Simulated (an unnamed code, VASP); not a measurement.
## One calculation of Sn2TeAs2, two programs

```
CELL_PARAMETERS angstrom
4.14423 0.00000 0.00000
0.00000 4.14423 0.00000
0.00000 0.00000 8.84895
ATOMIC_POSITIONS crystal
Sn 0.50000 0.50000 0.37668
Sn 0.00000 0.00000 0.94263
Te 0.00000 0.00000 0.29441
As 0.00000 0.00000 0.64016
As 0.50000 0.50000 0.68912
```

Alike in both runs: functional PBE; k mesh 4 × 4 × 2; occupations gaussian, width 0.1 eV; no spin polarisation.

The unnamed code relaxed the structure, and its values are those at the end. VASP's run is a single point on that final structure, the one shown.

|  | VASP | unnamed code |
| --- | --- | --- |
| version | VASP 6.6.1 | unnamed code |
| potentials or method | VASP PAW PBE potentials, release 64 (Sn_d, Te, As) | scalar-relativistic, plane waves, PAW |
| plane-wave cutoff (eV) | 520 | 420 |
| valence electrons in the cell | 44 | 74 |

```tsv
	VASP	unnamed code	unnamed code less VASP
gap on the k mesh at the Fermi level (eV)	none	none	-
pressure (GPa)	0.0	0.0	0.00
rms of the force components (eV/Å)	0.005	0.005	-0.0001
```

A gap of «none» marks a metal or a gap that the smearing closes. With one functional, cell and mesh, what is left measures potentials, basis and numerics. VASP's potentials hold 44 valence electrons a cell and the unnamed code's 74, so a difference there can come from the potentials and not from the codes.

The k mesh is coarse, so the values compare programs but aren't converged. Spin-orbit coupling is off throughout.

Cost of the runs:

- unnamed code: 80 s of wall time on 1 thread of an Arm Neoverse V1, started by `dft run input.yaml --threads 1 --pin off --max-ram 2560MiB --backend cpu --events-out ev --progress --plain --runs-dir out`.

Each run was timed once on a host shared with other jobs, which can slow it. The unnamed code's time covers its whole relaxation, of 10 steps. The unnamed code was a development build.
